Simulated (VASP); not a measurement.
# CaS (Fm-3m) in VASP: a series of runs

CaS is run at these levels: r2SCAN; tasks: relaxation of cell and atoms.

Program: VASP 6.6.1. These are calculated values, not measurements. Logs are shortened: lines on timing, memory, paths and dates and some standing lists are left out, and cuts for length are marked.

### Step 1. The cell of the first run

It takes space group Fm-3m (No. 225, cubic). The conventional cell has a = 5.696 Å, b = 5.696 Å, c = 5.696 Å, α = 90.00°, β = 90.00°, γ = 90.00°. Within 3.8 Å of Ca (site symmetry m-3m) lie 6 S at 2.85 Å. S (site symmetry m-3m) has 6 Ca at 2.85 Å within 3.8 Å.

### Step 2. Relaxation of cell and atoms, r2SCAN, target pressure 7 GPa, at which the enthalpy is minimised

POSCAR reads:

```
CaS
1.0
    2.8478793990      2.8478793990      0.0000000000
   -2.8478793990      2.8478793990      0.0000000000
    0.0000000000      2.8478793990      2.8478793990
Ca S
1 1
Direct
    0.0000000000      0.0000000000      0.0000000000
    0.5000000000      0.5000000000      0.0000000000
```

INCAR.step1 reads:

```
ALGO     = Normal         # electronic algorithm
EDIFF    = 1E-5           # SCF threshold, eV
EDIFFG   = -0.005         # ionic threshold
ENCUT    = 550            # plane-wave cutoff, eV
GGA      = PE             # functional
GGA_COMPAT= False        
IBRION   = 2              # ionic algorithm
ISIF     = 3              # what is computed and relaxed
ISMEAR   = 0              # smearing method
LASPH    = True           # aspherical terms in the spheres
LCHARG   = False          # write CHGCAR
LREAL    = False          # projectors in reciprocal space
LWAVE    = True           # write WAVECAR
NELM     = 120            # most SCF steps
NELMIN   = 4            
NSW      = 100            # ionic steps
PREC     = Accurate       # precision mode
SIGMA    = 0.01           # smearing width, eV
```

INCAR.step2 reads:

```
ALGO     = Normal         # electronic algorithm
EDIFF    = 1E-7           # SCF threshold, eV
EDIFFG   = -0.002         # ionic threshold
ENCUT    = 550            # plane-wave cutoff, eV
GGA_COMPAT= False        
IBRION   = 2              # ionic algorithm
ISIF     = 3              # what is computed and relaxed
ISMEAR   = 0              # smearing method
ISTART   = 1            
LASPH    = True           # aspherical terms in the spheres
LCHARG   = False          # write CHGCAR
LMIXTAU  = True         
LREAL    = False          # projectors in reciprocal space
LWAVE    = False          # write WAVECAR
METAGGA  = R2SCAN         # meta-GGA
NELM     = 120            # most SCF steps
NELMIN   = 4            
NSW      = 100            # ionic steps
PREC     = Accurate       # precision mode
PSTRESS  = 70.0         
SIGMA    = 0.01           # smearing width, eV
```

KPOINTS reads:

```
k-points
0
Gamma
  8 8 8
```

Potentials or basis: VASP PAW PBE potentials, release 64 (Ca_sv, S).

Run with:

```console
cat potpaw_PBE.64/Ca_sv/POTCAR potpaw_PBE.64/S/POTCAR > POTCAR
cp INCAR.step1 INCAR
mpirun -np 1 vasp_std > vasp.out
cp INCAR.step2 INCAR
mpirun -np 1 vasp_std > vasp.out
```

OUTCAR:

```text
EDIFF = 1E-7
   EDIFFG = -0.002
   ENCUT = 550
   IBRION = 2
   ISIF = 3
   ISMEAR = 0
   ISTART = 1
   LASPH = True
   LREAL = False
   METAGGA = R2SCAN
   NELM = 120
   NELMIN = 4
   NSW = 100
   PREC = Accurate
   PSTRESS = 70.0

 ion  position               nearest neighbor table
   1  0.000  0.000  0.000-   2 2.85   2 2.85   2 2.85   2 2.85   2 2.85   2 2.85
   2  0.500  0.500  0.000-   1 2.85   1 2.85   1 2.85   1 2.85   1 2.85   1 2.85

  LATTYP: Found a face centered cubic cell.
 ALAT       =     5.6957587980

  Lattice vectors:

 A1 = (   0.0000000000,   2.8478793990,   2.8478793990)
 A2 = (   2.8478793990,   0.0000000000,   2.8478793990)
 A3 = (   2.8478793990,   2.8478793990,   0.0000000000)

Analysis of symmetry for initial positions (statically):
=====================================================================
 Subroutine PRICEL returns:
 Original cell was already a primitive cell.

 Routine SETGRP: Setting up the symmetry group for a
 face centered cubic supercell.

 Subroutine GETGRP returns: Found 48 space group operations
 (whereof 48 operations were pure point group operations)
 out of a pool of 48 trial point group operations.

The static configuration has the point symmetry O_h .

Analysis of symmetry for dynamics (positions and initial velocities):
=====================================================================
 Subroutine PRICEL returns:
 Original cell was already a primitive cell.

 Routine SETGRP: Setting up the symmetry group for a
 face centered cubic supercell.

 Subroutine GETGRP returns: Found 48 space group operations
 (whereof 48 operations were pure point group operations)
 out of a pool of 48 trial point group operations.

The dynamic configuration has the point symmetry O_h .

 Subroutine INISYM returns: Found 48 space group operations
 (whereof 48 operations are pure point group operations),
 and found     1 'primitive' translations

----------------------------------------------------------------------------------------

                                     Primitive cell

  volume of cell :      46.1950

  direct lattice vectors                    reciprocal lattice vectors
     2.847879399  2.847879399  0.000000000     0.175569232  0.175569232 -0.175569232
    -2.847879399  2.847879399  0.000000000    -0.175569232  0.175569232 -0.175569232
     0.000000000  2.847879399  2.847879399     0.000000000  0.000000000  0.351138465

  length of vectors
     4.027509670  4.027509670  4.027509670     0.304094831  0.304094831  0.351138465

  position of ions in fractional coordinates (direct lattice)
     0.000000000  0.000000000  0.000000000
     0.500000000  0.500000000  0.000000000

  ion indices of the primitive-cell ions
   primitive index   ion index
                 1           1
                 2           2

----------------------------------------------------------------------------------------

 KPOINTS: k-points

Automatic generation of k-mesh.
 Grid dimensions read from file:
 generate k-points for:    8    8    8

 Generating k-lattice:

  Cartesian coordinates                     Fractional coordinates (reciprocal lattice)
     0.021946154  0.021946154 -0.021946154     0.125000000  0.000000000  0.000000000
    -0.021946154  0.021946154 -0.021946154     0.000000000  0.125000000  0.000000000
     0.000000000  0.000000000  0.043892308     0.000000000  0.000000000  0.125000000

  Length of vectors
     0.038011854  0.038011854  0.043892308

  Shift w.r.t. Gamma in fractional coordinates (k-lattice)
     0.000000000  0.000000000  0.000000000

 Subroutine IBZKPT returns following result:
 ===========================================

 Found     29 irreducible k-points:

 Following reciprocal coordinates:
            Coordinates               Weight
  0.000000  0.000000  0.000000      1.000000
  0.125000  0.000000  0.000000      8.000000
  0.250000  0.000000  0.000000      8.000000
  0.375000  0.000000  0.000000      8.000000
  0.500000  0.000000  0.000000      4.000000
  0.125000  0.125000  0.000000     12.000000
[... 41 lines left out ...]

 Free energy of the ion-electron system (eV)
  ---------------------------------------------------
  ext. energy  EPLUGINS =         0.00000000
  ---------------------------------------------------
  free energy    TOTEN  =       -19.94210831 eV

  energy without entropy =      -19.94210831  energy(sigma->0) =      -19.94210831

 E-fermi :   2.6507     XC(G=0):  -9.7807

 val. band max:        2.4849037793   @ k =   0.0000   0.0000   0.0000
 cond. band min:       5.2891250400   @ k =   0.5000   0.5000   0.0000
 fundamental gap:      2.8042212607
 Fermi energy:         2.6507276701

 k-point     1 :       0.0000    0.0000    0.0000
  band No.  band energies     occupation
      1     -38.2358      2.00000
      2     -18.3358      2.00000
      3     -18.3358      2.00000
      4     -18.3358      2.00000
      5      -9.3084      2.00000
      6       2.4849      2.00000
      7       2.4849      2.00000
      8       2.4849      2.00000
      9       7.1577      0.00000
     10       7.1577      0.00000
     11       7.1577      0.00000
     12       7.4072      0.00000
[... 331 lines left out ...]
 k-point    24 :       0.5000    0.2500    0.1250
  band No.  band energies     occupation
      1     -38.2228      2.00000
      2     -18.4740      2.00000
      3     -18.3846      2.00000
      4     -18.3614      2.00000
      5      -8.5128      2.00000
      6      -0.1531      2.00000
      7       0.9810      2.00000
      8       1.3118      2.00000
      9       8.0207      0.00000
     10       8.3577      0.00000
     11       9.5478      0.00000
     12       9.8937      0.00000

 [... further k-points ...]
[... 5 lines left out ...]
  --------------------------------------------------------------------------------------
  -------------------------------------------------------------------------------------
  Total        0.0875930      0.0875930      0.0875930     -0.0000000      0.0000000     -0.0000000
  in kB        3.0379821      3.0379821      3.0379821     -0.0000000      0.0000000     -0.0000000
  external PRESSURE =     -66.9620179 kB  Pullay stress =      70.0000000 kB
[... 175 lines left out ...]
  enthalpy is  TOTEN    =       -18.0120439120 eV   P V=        1.8481875801

--------------------------------------- Ionic step        6  -------------------------------------------

 number of electron      16.0000000 magnetization

 Free energy of the ion-electron system (eV)
  ---------------------------------------------------
  ext. energy  EPLUGINS =         0.00000000
  ---------------------------------------------------
  free energy    TOTEN  =       -19.85845471 eV

  energy without entropy =      -19.85845471  energy(sigma->0) =      -19.85845471

 E-fermi :   3.2199     XC(G=0): -10.1962

 val. band max:        3.1531041397   @ k =   0.0000   0.0000   0.0000
 cond. band min:       5.7225774946   @ k =   0.5000   0.5000   0.0000
 fundamental gap:      2.5694733549
 Fermi energy:         3.2198900949

 k-point     1 :       0.0000    0.0000    0.0000
  band No.  band energies     occupation
      1     -37.2651      2.00000
      2     -17.3776      2.00000
      3     -17.3776      2.00000
      4     -17.3776      2.00000
      5      -8.9582      2.00000
      6       3.1531      2.00000
      7       3.1531      2.00000
      8       3.1531      2.00000
      9       7.7825      0.00000
     10       7.7825      0.00000
     11       7.7825      0.00000
     12       8.7021      0.00000
[... 331 lines left out ...]
 k-point    24 :       0.5000    0.2500    0.1250
  band No.  band energies     occupation
      1     -37.2441      2.00000
      2     -17.5847      2.00000
      3     -17.4483      2.00000
      4     -17.4141      2.00000
      5      -7.9806      2.00000
      6       0.2411      2.00000
      7       1.4652      2.00000
      8       1.8048      2.00000
      9       8.8066      0.00000
     10       9.1706      0.00000
     11      10.5304      0.00000
     12      10.9792      0.00000

 [... further k-points ...]
[... 5 lines left out ...]
  --------------------------------------------------------------------------------------
  -------------------------------------------------------------------------------------
  Total        1.8478654      1.8478654      1.8478654     -0.0000000     -0.0000000      0.0000000
  in kB       70.0555397     70.0555397     70.0555397     -0.0000000     -0.0000000      0.0000000
  external PRESSURE =       0.0555397 kB  Pullay stress =      70.0000000 kB
[... 17 lines left out ...]
  FREE ENERGIE OF THE ION-ELECTRON SYSTEM (eV)
  ---------------------------------------------------
  free  energy   TOTEN  =       -19.8584547097 eV

  energy  without entropy=      -19.8584547097  energy(sigma->0) =      -19.85845471

  enthalpy is  TOTEN    =       -18.0120542518 eV   P V=        1.8464004579

 reached required accuracy - stopping structural energy minimisation
```

Wall time 6.8 min (1 thread of Intel Xeon Platinum 8259CL at 2.50GHz (Skylake/Cascade Lake), shared host); peak memory 0.21 GiB.

What came out:

```yaml
Free_energy: -19.8585 eV
Relaxed_volume: 21.13 Å³/atom
Relaxed_cell: a = 3.910 Å, b = 3.910 Å, c = 3.910 Å, α = 60.00°, β = 60.00°, γ = 90.00°
Space_group_after_relaxing_to_0.1_Å: Fm-3m (No. 225)
Energy_change_on_relaxing_the_run_minimises_the_enthalpy: +41.8 meV/atom
Ionic_steps: 6
Pressure_after_relaxing: 7.0 GPa
Band_gap_on_the_k_mesh: 2.57 eV (least direct gap 3.46 eV)
```

The path:
```csv
step,energy change (eV),largest force (eV/Å),pressure (GPa),volume (Å³)
1,0.0000,0.0000,0.30,46.19
2,0.2162,0.0000,12.33,40.04
3,0.0831,0.0000,6.98,42.27
4,0.0865,0.0000,7.14,42.20
5,0.0819,0.0000,6.92,42.30
6,0.0837,0.0000,7.01,42.26
```

Final structure:
```yaml
crystal:
  lattice:
    - [2.76462, 2.76462, 0.00000]
    - [-2.76462, 2.76462, 0.00000]
    - [0.00000, 2.76462, 2.76462]
  atoms:
    - { symbol: Ca, position: [0.00000, 0.00000, 0.00000] }
    - { symbol: S, position: [0.50000, 0.50000, 0.00000] }
```

Caveat: the cell is relaxed towards a set pressure, so the run minimises the enthalpy, not the energy; the PAW data sets were made with another functional, which shifts forces and pressure a little. A k mesh can miss the band edges.

### Step 3. Relaxation of cell and atoms, r2SCAN, target pressure 10 GPa, at which the enthalpy is minimised

POSCAR is that of step 2.

INCAR.step1 reads:

```
SYSTEM = CaS
  PREC = Accurate
  ENCUT = 550
  ISMEAR = 0
  SIGMA = 0.01
  LREAL = .FALSE.
  LASPH = .TRUE.
  NELM = 120
  GGA = PE
  ALGO = Normal
  EDIFF = 1E-5
  LWAVE = .TRUE.
  LCHARG = .FALSE.
  GGA_COMPAT = .FALSE.
  IBRION = 2
  ISIF = 3
  EDIFFG = -0.005
  NELMIN = 4
  NSW = 100
```

INCAR.step2 reads:

```
SYSTEM = CaS
  PREC = Accurate
  ENCUT = 550
  EDIFF = 1E-7
  ISMEAR = 0
  SIGMA = 0.01
  LREAL = .FALSE.
  LASPH = .TRUE.
  NELM = 120
  ALGO = Normal
  ISIF = 3
  LWAVE = .FALSE.
  LCHARG = .FALSE.
  METAGGA = R2SCAN
  LMIXTAU = .TRUE.
  IBRION = 2
  NSW = 100
  EDIFFG = -0.002
  PSTRESS = 100.0
  ISTART = 1
  GGA_COMPAT = .FALSE.
  NELMIN = 4
```

KPOINTS reads:

```
regular mesh
0
G
  8 8 8
  0 0 0
```

Potentials or basis: VASP PAW PBE potentials, release 64 (Ca_sv, S).

Run with:

```console
cat potpaw_PBE.64/Ca_sv/POTCAR potpaw_PBE.64/S/POTCAR > POTCAR
cp INCAR.step1 INCAR
mpirun -np 1 vasp_std > vasp.out
cp INCAR.step2 INCAR
mpirun -np 1 vasp_std > vasp.out
```

Wall time 5.6 min (1 thread of Intel Xeon Platinum 8259CL at 2.50GHz (Skylake/Cascade Lake), shared host); peak memory 0.21 GiB.

The run converged. Its results:

```
Free energy                                                : -19.7886 eV
Relaxed volume                                             : 20.47 Å³/atom
Relaxed cell                                               : a = 3.869 Å, b = 3.869 Å, c = 3.869 Å, α = 60.00°, β = 60.00°, γ = 90.00°
Space group after relaxing (to 0.1 Å)                      : Fm-3m (No. 225)
Energy change on relaxing (the run minimises the enthalpy) : +76.7 meV/atom
Ionic steps                                                : 6
Pressure after relaxing                                    : 10.0 GPa
Band gap on the k mesh                                     : 2.47 eV (least direct gap 3.38 eV)
```

The path:
| step | energy change (eV) | largest force (eV/Å) | pressure (GPa) | volume (Å³) |
| --- | --- | --- | --- | --- |
| 1 | 0.0000 | 0.0000 | 0.30 | 46.19 |
| 2 | 0.4760 | 0.0000 | 20.45 | 37.47 |
| 3 | 0.1504 | 0.0000 | 9.89 | 40.99 |
| 4 | 0.1567 | 0.0000 | 10.13 | 40.89 |
| 5 | 0.1510 | 0.0000 | 9.91 | 40.98 |
| 6 | 0.1535 | 0.0000 | 10.01 | 40.94 |

Final structure:
```xyz
2
Lattice="2.7355 2.7355 0.0000 -2.7355 2.7355 0.0000 0.0000 2.7355 2.7355" Properties=species:S:1:pos:R:3 pbc="T T T"
Ca    2.7355    2.7355    0.0000
S     0.0000    2.7355    0.0000
```

Levels at points of the mesh, in eV from the valence-band top:
```tsv
k point	band 5	band 6	band 7	band 8	band 9	band 10	band 11	band 12
(0.00, 0.00, 0.00)	-12.23	0.00	0.00	0.00	4.60	4.60	4.60	5.34
(0.50, 0.00, 0.00)	-11.10	-3.56	-1.44	-1.44	6.03	7.10	7.19	7.19
(0.50, 0.50, 0.00)	-11.46	-2.56	-0.91	-0.91	2.47	6.37	7.39	7.89
```

Caveat: the cell is relaxed towards a set pressure, so the run minimises the enthalpy, not the energy; the PAW data sets were made with another functional, which shifts forces and pressure a little. A k mesh can miss the band edges.

### Step 4. Relaxation of cell and atoms, r2SCAN, target pressure 15 GPa, at which the enthalpy is minimised

POSCAR is that of step 3.

INCAR.step1 reads:

```
SYSTEM = CaS
ALGO = Normal
EDIFF = 1E-5
EDIFFG = -0.005
ENCUT = 550
GGA = PE
GGA_COMPAT = .FALSE.
IBRION = 2
ISIF = 3
ISMEAR = 0
LASPH = .TRUE.
LCHARG = .FALSE.
LREAL = .FALSE.
LWAVE = .TRUE.
NELM = 120
NELMIN = 4
NSW = 100
PREC = Accurate
SIGMA = 0.01
```

INCAR.step2 reads:

```
SYSTEM = CaS
ALGO = Normal
EDIFF = 1E-7
EDIFFG = -0.002
ENCUT = 550
GGA_COMPAT = .FALSE.
IBRION = 2
ISIF = 3
ISMEAR = 0
ISTART = 1
LASPH = .TRUE.
LCHARG = .FALSE.
LMIXTAU = .TRUE.
LREAL = .FALSE.
LWAVE = .FALSE.
METAGGA = R2SCAN
NELM = 120
NELMIN = 4
NSW = 100
PREC = Accurate
PSTRESS = 150.0
SIGMA = 0.01
```

KPOINTS reads:

```
k-points
0
G
  8 8 8
  0 0 0
```

Run with:

```console
cat potpaw_PBE.64/Ca_sv/POTCAR potpaw_PBE.64/S/POTCAR > POTCAR
cp INCAR.step1 INCAR
mpirun -np 1 vasp_std > vasp.out
cp INCAR.step2 INCAR
mpirun -np 1 vasp_std > vasp.out
```

It took 6 min on 1 thread of Intel Xeon Platinum 8259CL at 2.50GHz (Skylake/Cascade Lake), shared host; peak memory 0.21 GiB.

It converged, with:

| Item | Value |
| --- | --- |
| Free energy | -19.6463 eV |
| Relaxed volume | 19.55 Å³/atom |
| Relaxed cell | a = 3.810 Å, b = 3.810 Å, c = 3.810 Å, α = 60.00°, β = 60.00°, γ = 90.00° |
| Space group after relaxing (to 0.1 Å) | Fm-3m (No. 225) |
| Energy change on relaxing (the run minimises the enthalpy) | +147.9 meV/atom |
| Ionic steps | 7 |
| Pressure after relaxing | 15.0 GPa |
| Band gap on the k mesh | 2.31 eV (least direct gap 3.25 eV) |

The path:
| step | energy change (eV) | largest force (eV/Å) | pressure (GPa) | volume (Å³) |
| --- | --- | --- | --- | --- |
| 1 | 0.0000 | 0.0000 | 0.30 | 46.19 |
| 2 | 1.2109 | 0.0000 | 39.44 | 33.43 |
| 3 | 0.2795 | 0.0000 | 14.48 | 39.28 |
| 4 | 0.2933 | 0.0000 | 14.93 | 39.13 |
| 5 | 0.3059 | 0.0000 | 15.33 | 39.00 |
| 6 | 0.2865 | 0.0000 | 14.71 | 39.20 |
| 7 | 0.2958 | 0.0000 | 15.01 | 39.10 |

Final structure:
```yaml
crystal:
  lattice:
    - [2.69394, 2.69394, 0.00000]
    - [-2.69394, 2.69394, 0.00000]
    - [0.00000, 2.69394, 2.69394]
  atoms:
    - { symbol: Ca, position: [0.00000, 0.00000, 0.00000] }
    - { symbol: S, position: [0.50000, 0.50000, 0.00000] }
```

Levels at points of the mesh, in eV from the valence-band top:
```
           k point  band 4  band 5  band 6  band 7  band 8  band 9  band 10  band 11  band 12
(0.00, 0.00, 0.00)  -20.30  -12.42    0.00    0.00    0.00    4.55     4.55     4.55     5.33
(0.50, 0.00, 0.00)  -20.33  -11.14   -3.75   -1.56   -1.56    6.11     7.26     7.32     7.32
(0.50, 0.50, 0.00)  -20.40  -11.59   -2.65   -0.94   -0.94    2.31     6.42     7.62     8.07
```

Caveat: the cell is relaxed towards a set pressure, so the run minimises the enthalpy, not the energy; the volume moved by over 15 % at a fixed basis, so the end points are rough; the PAW data sets were made with another functional, which shifts forces and pressure a little. A k mesh can miss the band edges.

### Step 5. The runs side by side

```csv
cell,gap on the mesh (eV),pressure (GPa)
relaxed to 7 GPa,2.57,7.0
relaxed to 10 GPa,2.47,10.0
relaxed to 15 GPa,2.31,15.0
```

Alike in all rows: task relaxation of cell and atoms; level r2SCAN; potentials or basis VASP PAW PBE potentials, release 64 (Ca_sv, S); no spin polarisation; k mesh 8 × 8 × 8; cutoff (eV) 550; smearing gaussian 0.01 eV.

Caveats: the cell is relaxed towards a set pressure, so the run minimises the enthalpy, not the energy; the PAW data sets were made with another functional, which shifts forces and pressure a little; the volume moved by over 15 % at a fixed basis, so the end points are rough (at least some runs).

Total energies depend on the potentials used, so only differences within one code and one set of settings carry meaning.
